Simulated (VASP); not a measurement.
Input of a VASP 6.6.1 run:

INCAR

```
ALGO     = Normal         # electronic algorithm
EDIFF    = 1E-6           # SCF threshold, eV
ENCUT    = 500            # plane-wave cutoff, eV
GGA      = PE             # functional
GGA_COMPAT= False        
ISIF     = 2              # what is computed and relaxed
ISMEAR   = 0              # smearing method
LASPH    = True           # aspherical terms in the spheres
LCHARG   = True           # write CHGCAR
LELF     = True           # ELF
LMAXMIX  = 6              # l up to which the mixer works
LREAL    = False          # projectors in reciprocal space
LVHAR    = True         
LWAVE    = False          # write WAVECAR
NBANDS   = 26             # bands
NELM     = 200            # most SCF steps
PREC     = Accurate       # precision mode
SIGMA    = 0.1            # smearing width, eV
```

KPOINTS

```
k-points
0
Gamma
  4 4 4
```

POSCAR

```
TmI4
1.0
    0.0000000000      0.0000000000      4.1863565936
   -7.9475477213      0.0000000000      0.0000000000
    3.9737738607     -7.0458660744      0.0000000000
Tm I
1 4
Direct
    0.5000000000      0.5000000000      0.0000000000
    0.1452331212      0.1445899997      0.7615678940
    0.1452331212      0.8554100004      0.2384321060
    0.8547668788      0.3830221056      0.2384321060
    0.8547668788      0.6169778943      0.7615678940
```

Potentials or basis: VASP PAW PBE potentials, release 64 (Tm_3, I), 4f in core.

Run with:

```console
$ cat potpaw_PBE.64/Tm_3/POTCAR potpaw_PBE.64/I/POTCAR > POTCAR
$ mpirun -np 1 vasp_std > vasp.out
```

(1) Estimate the band gap on the k mesh.

(2) Predict the pressure.

Results:

(1) zero (an odd number of electrons rules out a gap without spin polarisation).

(2) 0.1 GPa.

Caveat: the k points lie up to 0.38 Å⁻¹ apart, too coarse for converged energies and pressures of a metal; spin-orbit coupling is left out, which moves the levels of the heavy elements; this functional lacks dispersion, which binds layers or chains, so the pressure and a relaxed spacing across them are unreliable; the 4f electrons are frozen in the core, so they carry no moment and show no levels; an odd number of electrons without spin polarisation forces a metal; a magnetic or distorted state may lie lower; the run has no spin polarisation.

Cost: the PBE single point behind this (5 atoms in its input) took 2 min (wall time) on one MPI rank of Intel Xeon Platinum 8488C (Sapphire Rapids). The host was shared, so the time is rough.
